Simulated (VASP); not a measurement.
Here is a VASP 6.6.1 calculation.

INCAR

```
SYSTEM = Zn
PREC = Accurate
ENCUT = 520
EDIFF = 1E-7
ISMEAR = 0
SIGMA = 0.15
LREAL = .FALSE.
LASPH = .TRUE.
NELM = 60
ALGO = Fast
ISIF = 2
LWAVE = .FALSE.
LCHARG = .FALSE.
GGA = CA
NBANDS = 12
```

Contents of KPOINTS:

```
regular mesh
0
G
  22 22 22
  0 0 0
```

The input POSCAR:

```
Zn
1.0
   -1.3177516261      1.5257029365      1.5257029365
    1.5257029365     -1.3177516261      1.5257029365
    1.5257029365      1.5257029365     -1.3177516261
Zn
1
Direct
    0.0000000000      0.0000000000      0.0000000000
```

Potentials or basis: VASP PAW LDA potentials, release 64 (Zn).

The run is started by

```sh
$ cat potpaw_LDA.64/Zn/POTCAR > POTCAR
$ mpirun -np 1 vasp_std > vasp.out
```

**Question.** What does it give for the band gap on the k mesh?

**Answer.** Zero (bands 6 and 7 overlap by 6.09 eV).

**Question.** Predict the pressure.

**Answer.** 1.8 GPa.

Stress tensor (GPa, compression positive):
```
 1.82 -2.41 -2.41
-2.41  1.82 -2.41
-2.41 -2.41  1.82
```

Timing: the LDA single point behind this took 69 s (wall time) on one MPI rank of AMD EPYC 9R45 (Zen 5). The host was shared, so the time is rough.
